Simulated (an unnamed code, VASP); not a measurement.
**CsI in VASP and in the unnamed code**

Contents of INCAR:

```
SYSTEM = CsI
PREC = Accurate
ENCUT = 500
EDIFF = 1E-6
ISMEAR = 0
SIGMA = 0.05
LREAL = .FALSE.
LASPH = .TRUE.
NELM = 120
ALGO = Normal
ISIF = 2
LWAVE = .FALSE.
LCHARG = .FALSE.
GGA = CA
NBANDS = 15
GGA_COMPAT = .FALSE.
```

Contents of KPOINTS:

```
Automatic mesh
0
G
  6 6 6
  0 0 0
```

POSCAR

```
CsI
1.0
    0.0000000000      3.9050812520      3.9050812520
    3.9050812520      0.0000000000      3.9050812520
    3.9050812520      3.9050812520      0.0000000000
Cs I
1 1
Direct
    0.0000000000      0.0000000000      0.0000000000
    0.5000000000      0.5000000000      0.5000000000
```

Input for the unnamed code:

```yaml
crystal:
  lattice:
    - [0.0, 3.905081252, 3.905081252]
    - [3.905081252, 0.0, 3.905081252]
    - [3.905081252, 3.905081252, 0.0]
  atoms:
    - { symbol: Cs, position: [0.0, 0.0, 0.0] }
    - { symbol: I, position: [0.5, 0.5, 0.5] }
basis:
  ecutwfc: 420
kpoints:
  mp_grid: { grid: [6, 6, 6] }
hamiltonian:
  xc: lda
scf:
  occupations: { method: gaussian, width: 0.05 }
output:
  forces: true
  stress: true
  eigenvalues: true
```

Alike in both runs: task single point; functional LDA; k mesh 6 × 6 × 6; occupations gaussian, width 0.05 eV; no spin polarisation.

|  | VASP | unnamed code |
| --- | --- | --- |
| version | VASP 6.6.1 | unnamed code |
| potentials or method | VASP PAW LDA potentials, release 64 (Cs_sv, I), cutoff 500 eV | scalar-relativistic, plane waves, PAW |
| valence electrons in the cell | 16 | 26 |

|  | VASP | unnamed code | unnamed code less VASP |
| --- | --- | --- | --- |
| gap on the k mesh at the Fermi level (eV) | 3.54 | 3.54 | -0.005 |
| least direct gap on the mesh (eV) | 3.54 | 3.54 | -0.005 |
| pressure (GPa) | -1.3 | -1.3 | -0.03 |

LDA's correlation is that of Perdew and Zunger in VASP and of Perdew and Wang (1992) in the unnamed code. VASP's potentials hold 16 valence electrons a cell and the unnamed code's 26, so a difference there can come from the potentials and not from the codes.

Neither program's run includes spin-orbit coupling.
